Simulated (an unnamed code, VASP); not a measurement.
# Two plane-wave programs on Rh

INCAR

```
PREC = Accurate ; ENCUT = 600
EDIFF = 1E-6 ; ISMEAR = -1
SIGMA = 0.15 ; LREAL = False
LASPH = True ; NELM = 80
ALGO = Normal ; ISIF = 3
LWAVE = False ; LCHARG = False
GGA = B5 ; ALDAX = 1.0
AGGAX = 1.0 ; AGGAC = 1.0
ALDAC = 0.0 ; IVDW = 12
VDW_S6 = 1.0 ; VDW_S8 = 2.6996
VDW_A1 = 0.4298 ; VDW_A2 = 4.2359
IBRION = 2 ; NSW = 80
EDIFFG = -0.01
```

Contents of KPOINTS:

```
regular mesh
0
Gamma
  11 11 6
```

File POSCAR:

```
Rh
1.0
    2.7309790000      0.0000000000      0.0000000000
   -1.3654895000      2.3650971912      0.0000000000
    0.0000000000      0.0000000000      4.4284890000
Rh
2
Direct
    0.6666670000      0.3333330000      0.7500000000
    0.3333330000      0.6666670000      0.2500000000
```

Input for the unnamed code:

```yaml
crystal:
  lattice:
    - [2.730979, 0.0, 0.0]
    - [-1.3654894999999994, 2.365097191201823, 0.0]
    - [0.0, 0.0, 4.428489]
  atoms:
    - { symbol: Rh, position: [0.666667, 0.333333, 0.75] }
    - { symbol: Rh, position: [0.33333300000000005, 0.666667, 0.25] }
kpoints:
  mp_grid:
    grid: [11, 11, 6]
hamiltonian:
  xc: blyp
  dispersion: d3bj
scf:
  occupations:
    method: fermi_dirac
    width: 0.15
relax:
  cell: {}
```

Alike in both runs: task relaxation of cell and atoms; functional BLYP; dispersion D3(BJ); k mesh 11 × 11 × 6; occupations fermi-dirac, width 0.15 eV; no spin polarisation.

```csv
,VASP,unnamed code
version,VASP 6.6.1,unnamed code
potentials or method,"VASP PAW PBE potentials, release 64 (Rh_pv), cutoff 600 eV","plane waves, PAW"
valence electrons in the cell,30,34
```

|  | VASP | unnamed code | unnamed code less VASP |
| --- | --- | --- | --- |
| relaxed volume (Å³/atom) | 13.96 | 13.93 | -0.032 |
| relaxed length of the cell vector where the two differ most in proportion (Å) | 4.374 | 4.370 | -0.0037 |

VASP's potentials were made for PBE, not for BLYP. VASP's potentials hold 30 valence electrons a cell and the unnamed code's 34, so a difference there can come from the potentials and not from the codes. The unnamed code's warnings: structure snapped to symmetry.
